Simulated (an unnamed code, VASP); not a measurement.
**Two plane-wave programs on Sb**

```
Sb
1.0
     0.00000    2.24481    2.24481
     2.24481    0.00000    2.24481
     2.24481    2.24481    0.00000
Sb
1
Direct
  0.00000 0.00000 0.00000
```

Alike in both runs: task single point; functional LDA; k mesh 13 × 13 × 13; occupations fermi-dirac, width 0.1 eV; no spin polarisation.

|  | VASP | unnamed code |
| --- | --- | --- |
| version | VASP 6.6.1 | unnamed code |
| potentials or method | VASP PAW LDA potentials, release 64 (Sb), cutoff 520 eV | plane waves (420 eV) with PAW, scalar-relativistic |
| valence electrons in the cell | 5 | 15 |

|  | VASP | unnamed code | unnamed code less VASP |
| --- | --- | --- | --- |
| pressure (GPa) | 12.3 | 11.9 | -0.39 |

LDA's correlation is that of Perdew and Zunger in VASP and of Perdew and Wang (1992) in the unnamed code. VASP's potentials hold 5 valence electrons a cell and the unnamed code's 15, so a difference there can come from the potentials and not from the codes.

Spin-orbit coupling is off throughout.
